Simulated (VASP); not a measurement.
N:

```
N
1.0
     5.81510    0.00000    0.00000
     0.00000    5.81510    0.00000
     0.00000    0.00000    5.81510
N
8
Direct
  0.04586 0.45414 0.54586
  0.45414 0.54586 0.04586
  0.54586 0.04586 0.45414
  0.95414 0.95414 0.95414
  0.93610 0.56390 0.43610
  0.56390 0.43610 0.93610
  0.43610 0.93610 0.56390
  0.06390 0.06390 0.06390
```

Base run:

```yaml
Program: VASP 6.6.1
Functional: BLYP
Potentials_or_basis: VASP PAW PBE potentials, release 64 (N)
Cutoff: 520 eV
k_mesh: 5 × 5 × 5
Occupations: gaussian, width 0.05 eV
Spin: no spin polarisation
```

Its results: band gap on the k mesh 7.49 eV (least direct gap 7.51 eV); pressure 1.2 GPa; largest force 0.717 eV/Å.

Task: The run is repeated on the same cell with these changes: functional from BLYP to revPBE; occupations from gaussian, width 0.05 eV to fermi-dirac, width 0.1 eV. What comes out?

Result: Band gap on the k mesh 7.51 eV (least direct gap 7.53 eV); pressure 2.5 GPa; largest force 1.552 eV/Å.

Caveats: the standard files for N, O and F lose accuracy on very short bonds; this functional lacks dispersion, which holds the molecules together, so the pressure and a relaxed volume are unreliable; the PAW data sets were made with another functional, which shifts forces and pressure a little; an odd mesh through Γ misses points on the zone boundary, where band edges can lie.

Wall time of the runs with 8 atoms in the input: revPBE single point, 66 s; BLYP single point, 96 s. They ran on one MPI rank of Intel Xeon Platinum 8259CL (Skylake/Cascade Lake). Launch command: `mpirun -np 1 vasp_std > vasp.out`. The times give a sense of scale, and aren't a controlled comparison. The hosts were shared with other jobs, which can slow a run.
